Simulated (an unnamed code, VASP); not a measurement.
**Two plane-wave programs on BN**

INCAR

```
SYSTEM = BN
ALGO     = Normal         ! electronic algorithm
EDIFF    = 1E-6           ! SCF threshold, eV
ENCUT    = 600            ! plane-wave cutoff, eV
GGA      = PE             ! functional
GGA_COMPAT= .FALSE.      
ISIF     = 2              ! what is computed and relaxed
ISMEAR   = 0              ! smearing method
LASPH    = .TRUE.         ! aspherical terms in the spheres
LCHARG   = .FALSE.        ! write CHGCAR
LREAL    = .FALSE.        ! projectors in reciprocal space
LWAVE    = .FALSE.        ! write WAVECAR
NBANDS   = 26             ! bands
NELM     = 120            ! most SCF steps
PREC     = Accurate       ! precision mode
SIGMA    = 0.05           ! smearing width, eV
```

Contents of KPOINTS:

```
k-points
0
G
  6 6 10
  0 0 0
```

Contents of POSCAR:

```
BN
1.0
    4.4226829661      0.0000000000     -0.3095878076
    0.0000000000      4.4226829661      0.0000000000
   -0.1784435456      0.0000000000      2.6192963307
B N
4 4
Direct
    0.1742811368      0.8257188632      0.5000000000
    0.3257188632      0.3257188632      0.0000000000
    0.6742811368      0.6742811368      0.0000000000
    0.8257188632      0.1742811368      0.5000000000
    0.8126115048      0.8126115048      0.5000000000
    0.3126115048      0.6873884952      0.0000000000
    0.6873884952      0.3126115048      0.0000000000
    0.1873884952      0.1873884952      0.5000000000
```

Input for the unnamed code:

```yaml
crystal:
  lattice:
    - [4.4226829661, 0.0, -0.3095878076]
    - [0.0, 4.4226829661, 0.0]
    - [-0.1784435456, 0.0, 2.6192963307]
  atoms:
    - { symbol: B, position: [0.1742811368, 0.8257188632, 0.5] }
    - { symbol: B, position: [0.3257188632, 0.3257188632, 0.0] }
    - { symbol: B, position: [0.6742811368, 0.6742811368, 0.0] }
    - { symbol: B, position: [0.8257188632, 0.1742811368, 0.5] }
    - { symbol: "N", position: [0.8126115048, 0.8126115048, 0.5] }
    - { symbol: "N", position: [0.3126115048, 0.6873884952, 0.0] }
    - { symbol: "N", position: [0.6873884952, 0.3126115048, 0.0] }
    - { symbol: "N", position: [0.1873884952, 0.1873884952, 0.5] }
basis:
  ecutwfc: 520.0
kpoints:
  mp_grid: { grid: [6, 6, 10] }
hamiltonian:
  xc: pbe
  pseudopotentials: { kind: paw, paw: { folder: soft_1 } }
scf:
  occupations: { method: gaussian, width: 0.05 }
output:
  forces: true
  stress: true
  eigenvalues: true
```

Change from the starting cell: engineering shear strain xz -0.1400, normal strain along z +0.0275.

Alike in both runs: task single point; functional PBE; k mesh 6 × 6 × 10; occupations gaussian, width 0.05 eV; no spin polarisation.

|  | VASP | unnamed code |
| --- | --- | --- |
| version | VASP 6.6.1 | unnamed code |
| potentials or method | VASP PAW PBE potentials, release 64 (B, N) | scalar-relativistic, plane waves, PAW |
| plane-wave cutoff (eV) | 600 | 520 |
| valence electrons in the cell | 32 | 32 |

```tsv
	VASP	unnamed code	unnamed code less VASP
gap on the k mesh at the Fermi level (eV)	4.46	4.47	+0.009
least direct gap on the mesh (eV)	5.39	5.40	+0.012
pressure (GPa)	-5.3	-5.4	-0.05
traceless stress, the component that is largest in VASP (GPa)	45.56	45.38	-0.175
rms of the force components (eV/Å)	0.290	0.282	-0.0084
```

Atom by atom the forces differ by 0.014 eV/Å (rms over components). With one functional, cell and mesh, what is left measures potentials, basis and numerics.

Run times:

- unnamed code: 13 s of wall time on 2 threads of an Arm Neoverse N1, started by `dft run input.yaml --threads 2 --pin off --max-ram 4096MiB --backend cpu --events-out ev --progress --plain --runs-dir out`.

Each time is that of a single run on a shared host, so it is rough. A time includes anything else that the run computed. The unnamed code was a development build.
